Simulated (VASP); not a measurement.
# HfS2 in VASP: single point with PBE

Aim: the single point of HfS2 with PBE.

Everything below comes from runs of VASP 6.6.1. Logs are shortened: lines on timing, memory, paths and dates and some standing lists are left out, and cuts for length are marked.

## Step 1: The cell of the first run

The cell holds a slab with vacuum, 3 atoms: a = 3.614 Å, b = 3.614 Å, c = 23.940 Å, α = 90.00°, β = 90.00°, γ = 120.00°.

## Step 2: Single point, PBE

INCAR reads:

```
SYSTEM = HfS2
PREC     = Accurate       ! precision mode
ENCUT    = 400            ! plane-wave cutoff, eV
EDIFF    = 1E-6           ! SCF threshold, eV
ISMEAR   = 0              ! smearing method
SIGMA    = 0.04           ! smearing width, eV
LREAL    = .False.        ! projectors in reciprocal space
LASPH    = .True.         ! aspherical terms in the spheres
NELM     = 120            ! most SCF steps
ALGO     = Normal         ! electronic algorithm
ISIF     = 2              ! what is computed and relaxed
LWAVE    = .False.        ! write WAVECAR
LCHARG   = .False.        ! write CHGCAR
LDIPOL   = .True.       
IDIPOL   = 3            
DIPOL    = 0.5 0.5 0.364
GGA      = PE             ! functional
NBANDS   = 18             ! bands
GGA_COMPAT= .False.      
NELMDL   = -8
```

KPOINTS reads:

```
regular mesh
0
Gamma
  12 12 1
  0 0 0
```

POSCAR reads:

```
HfS2
1.0
    3.6136391976      0.0000000000      0.0000000000
   -1.8068195988      3.1295033453      0.0000000000
    0.0000000000      0.0000000000     23.9400000000
S Hf
2 1
Direct
    0.3333333333      0.6666666667      0.3023733152
    0.6666666667      0.3333333333      0.4246574797
    0.0000000000      0.0000000000      0.3635144984
```

Potentials or basis: VASP PAW PBE potentials, release 64 (S, Hf_pv).

Command:

```bash
$ cat potpaw_PBE.64/S/POTCAR potpaw_PBE.64/Hf_pv/POTCAR > POTCAR
$ mpirun -np 1 vasp_std > vasp.out
```

OUTCAR:

```text
SYSTEM = HfS2
   PREC = Accurate
   ENCUT = 400
   EDIFF = 1E-6
   ISMEAR = 0
   LREAL = .False.
   LASPH = .True.
   NELM = 120
   ISIF = 2
   GGA = PE
   NELMDL = -8

 ion  position               nearest neighbor table
   1  0.333  0.667  0.302-   3 2.55   3 2.55   3 2.55
   2  0.667  0.333  0.425-   3 2.55   3 2.55   3 2.55
   3  0.000  0.000  0.364-   1 2.55   1 2.55   1 2.55   2 2.55   2 2.55   2 2.55

  LATTYP: Found a hexagonal cell.
 ALAT       =     3.6136391976
 C/A-ratio  =     6.6249004649

  Lattice vectors:

 A1 = (   3.6136391976,   0.0000000000,   0.0000000000)
 A2 = (  -1.8068195988,   3.1295033453,   0.0000000000)
 A3 = (   0.0000000000,   0.0000000000,  23.9400000000)

Analysis of symmetry for initial positions (statically):
=====================================================================
 Subroutine PRICEL returns:
 Original cell was already a primitive cell.

 Routine SETGRP: Setting up the symmetry group for a
 hexagonal supercell.

 Subroutine GETGRP returns: Found 12 space group operations
 (whereof  6 operations were pure point group operations)
 out of a pool of 24 trial point group operations.

The static configuration has the point symmetry C_3v.
 The point group associated with its full space group is D_3d.

Analysis of symmetry for dynamics (positions and initial velocities):
=====================================================================
 Subroutine PRICEL returns:
 Original cell was already a primitive cell.

 Routine SETGRP: Setting up the symmetry group for a
 hexagonal supercell.

 Subroutine GETGRP returns: Found 12 space group operations
 (whereof  6 operations were pure point group operations)
 out of a pool of 24 trial point group operations.

The dynamic configuration has the point symmetry C_3v.
 The point group associated with its full space group is D_3d.

 Subroutine INISYM returns: Found 12 space group operations
 (whereof  6 operations are pure point group operations),
 and found     1 'primitive' translations

----------------------------------------------------------------------------------------

                                     Primitive cell

  volume of cell :     270.7350

  direct lattice vectors                    reciprocal lattice vectors
     3.613639198  0.000000000  0.000000000     0.276729343  0.159769761  0.000000000
    -1.806819599  3.129503345  0.000000000     0.000000000  0.319539521  0.000000000
     0.000000000  0.000000000 23.940000000     0.000000000  0.000000000  0.041771094

  length of vectors
     3.613639198  3.613639198 23.940000000     0.319539521  0.319539521  0.041771094
[... 84 lines left out ...]
   ISYM   =      2    0-nonsym 1-usesym 2-fastsym
   POTIM  = 0.5000    time-step for ionic-motion
   TEBEG  =    0.0;   TEEND  =   0.0 temperature during run
   PSTRESS=    0.0 pullay stress
   NELECT =      22.0000    total number of electrons
   NUPDOWN=      -1.0000    fix difference up-down
   EMIN   =  10.00;   EMAX   =-10.00  energy-range for DOS
   EFERMI =   0.00;   METHOD = LEGACY
   ISMEAR =     0;   SIGMA  =   0.04  broadening in eV -4-tet -1-fermi 0-gaus
   EFERMI_NEDOS =   21; number of points for ismear=-14 and -15
   IALGO  =     38    algorithm
   IMIX   =      4    mixing-type and parameters
     AMIX     =   0.40;   BMIX     =  1.00
     AMIX_MAG =   1.60;   BMIX_MAG =  1.00
  volume/ion in A,a.u.               =      90.24       609.00
  Fermi-wavevector in a.u.,A,eV,Ry     =   0.709089  1.339985  6.841113  0.502808
  Thomas-Fermi vector in A             =   1.795578
   LORBIT       =      0    0 simple, 1 ext, 2 COOP (PROOUT), +10 PAW based schemes
   GGA     = PE    functional components
   LHFCALC =     F    Hartree Fock is set to
   AEXX    =    0.0000 exact exchange contribution
   IVDW    =     0    specifies the selected vdW correction
   LEPSILON=     F    determine dielectric tensor
   LRPA    =     F    only Hartree local field effects (RPA)
 non-spin polarized calculation
 Gauss-broadening in eV      SIGMA  =   0.04
  energy-cutoff  :      400.00
  volume of cell :      270.73
 maximum number of plane-waves:      4952
 NGX is ok and might be reduce to    24
   NGX = 11   NGY = 11   NGZ = 79

 number of electron      22.0000006 magnetization

 dipolmoment           0.000000      0.000000     -0.000293 electrons x Angstroem

 Free energy of the ion-electron system (eV)
  ---------------------------------------------------
  ext. energy  EPLUGINS =         0.00000000
  ---------------------------------------------------
  free energy    TOTEN  =       -22.91740983 eV

  energy without entropy =      -22.91740983  energy(sigma->0) =      -22.91740983

 E-fermi :  -3.7789     XC(G=0):  -2.7955

 val. band max:       -3.9752678752   @ k =   0.0000   0.0000   0.0000
 cond. band min:      -2.7837300049   @ k =   0.5000   0.0000   0.0000
 fundamental gap:      1.1915378703
 Fermi energy:        -3.7789285711

 k-point     1 :       0.0000    0.0000    0.0000
  band No.  band energies     occupation
      1     -34.6422      2.00000
      2     -34.5316      2.00000
      3     -34.5316      2.00000
      4     -16.8277      2.00000
      5     -15.4586      2.00000
      6      -8.1125      2.00000
[... 376 lines left out ...]
      5     -15.3606      2.00000
      6      -7.7168      2.00000
[... 10 lines left out ...]
     17       3.9288      0.00000
     18       5.1833      0.00000

------------------------ aborting loop because EDIFF is reached ----------------------------------------

 vacuum level on the upper side and lower side of the slab       (xc-potential included)        -0.075        -0.070

  FORCE on cell =-STRESS in cart. coord.  units (eV):
  Direction    XX          YY          ZZ          XY          YZ          ZX
  --------------------------------------------------------------------------------------
  -------------------------------------------------------------------------------------
  Total        0.4617952      0.4617952     -0.2181348      0.0000000      0.0000000      0.0000000
  in kB        2.7328489      2.7328489     -1.2908955      0.0000000      0.0000000      0.0000000
  external PRESSURE =       1.3916007 kB  Pullay stress =       0.0000000 kB

 VOLUME and BASIS-vectors are now :
 -----------------------------------------------------------------------------
  energy-cutoff  :      400.00
  volume of cell :      270.73
      direct lattice vectors                 reciprocal lattice vectors
     3.613639198  0.000000000  0.000000000     0.276729343  0.159769761  0.000000000
    -1.806819599  3.129503345  0.000000000     0.000000000  0.319539521  0.000000000
     0.000000000  0.000000000 23.940000000     0.000000000  0.000000000  0.041771094

 POSITION                                       TOTAL-FORCE (eV/Angst)
 -----------------------------------------------------------------------------------
     -0.00000      2.08634      7.23882         0.000000      0.000000      0.066069
      1.80682      1.04317     10.16630        -0.000000      0.000000     -0.066069
      0.00000      0.00000      8.70254         0.000000      0.000000      0.000000
 -----------------------------------------------------------------------------------
    total drift:                               -0.000000     -0.000000     -0.039999

  FREE ENERGIE OF THE ION-ELECTRON SYSTEM (eV)
  ---------------------------------------------------
  free  energy   TOTEN  =       -22.9174098346 eV

  energy  without entropy=      -22.9174098346  energy(sigma->0) =      -22.91740983

 vacuum level on the upper side and lower side of the slab         2.269         2.273
```

stdout:

```text
POSCAR found type information on POSCAR S Hf
 POSCAR found :  2 types and       3 ions
 scaLAPACK will be used
 LDA part: xc-table for (Slater+PW92), standard interpolation
 POSCAR, INCAR and KPOINTS ok, starting setup
 FFT: planning ... GRIDC
 FFT: planning ... GRID_SOFT
 FFT: planning ... GRID
 WAVECAR not read
 entering main loop
```

It took 76 s on 1 thread of Intel Xeon 8481C, shared host; peak memory 0.28 GiB.

What came out:

| Quantity | Value |
| --- | --- |
| Free energy | -22.9174 eV |
| Largest force | 0.066 eV/Å |
| Band gap on the k mesh | 1.19 eV (least direct gap 2.07 eV) |

Forces on the atoms (eV/Å):
```
S    0.000  0.000  0.066
S    0.000  0.000 -0.066
Hf   0.000  0.000  0.000
```

Caveat: spin-orbit coupling is left out, which moves the levels of the heavy elements.
